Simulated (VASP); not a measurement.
Wanted: the native input for a VASP 6.6.1 run.

```
Task                   : single point
Functional             : PBEsol
Potentials or basis    : VASP PAW PBE potentials, release 64 (Ga_d, Sb)
Cutoff                 : 500 eV
k mesh                 : 10 × 10 × 10
Occupations            : gaussian, width 0.01 eV
Spin                   : no spin polarisation
Dipole correction      : no
Further INCAR settings : ALGO = Normal; EDIFF = 1e-06; NBANDS = 16
```

The structure of GaSb lies in POSCAR:

```
GaSb
1.0
    0.0000000000      3.0556704717      3.0556704717
    3.0556704717      0.0000000000      3.0556704717
    3.0556704717      3.0556704717      0.0000000000
Ga Sb
1 1
Direct
    0.0000000000      0.0000000000      0.0000000000
    0.2500000000      0.2500000000      0.2500000000
```

The input as run:

INCAR

```
ALGO = Normal
EDIFF = 1E-6
ENCUT = 500
GGA = PS
GGA_COMPAT = False
ISIF = 2
ISMEAR = 0
LASPH = True
LCHARG = False
LREAL = False
LWAVE = False
NBANDS = 16
NELM = 120
PREC = Accurate
SIGMA = 0.01
```

KPOINTS

```
k-points
0
Gamma
  10 10 10
```

Potentials or basis: VASP PAW PBE potentials, release 64 (Ga_d, Sb).

Run with:

```console
$ cat potpaw_PBE.64/Ga_d/POTCAR potpaw_PBE.64/Sb/POTCAR > POTCAR
$ mpirun -np 1 vasp_std > vasp.out
```

Results of the run:

```yaml
Pressure: 0.1 GPa
Band_gap_on_the_k_mesh: 0.01 eV
```

Caveat: semilocal functionals underestimate gaps, and a narrow one can read as zero; the PAW data sets were made with another functional, which shifts forces and pressure a little; spin-orbit coupling is left out, which moves the levels of the heavy elements.

Run time: 23 s on 1 thread of Intel Xeon 8481C (shared host), peak memory 0.2 GiB.
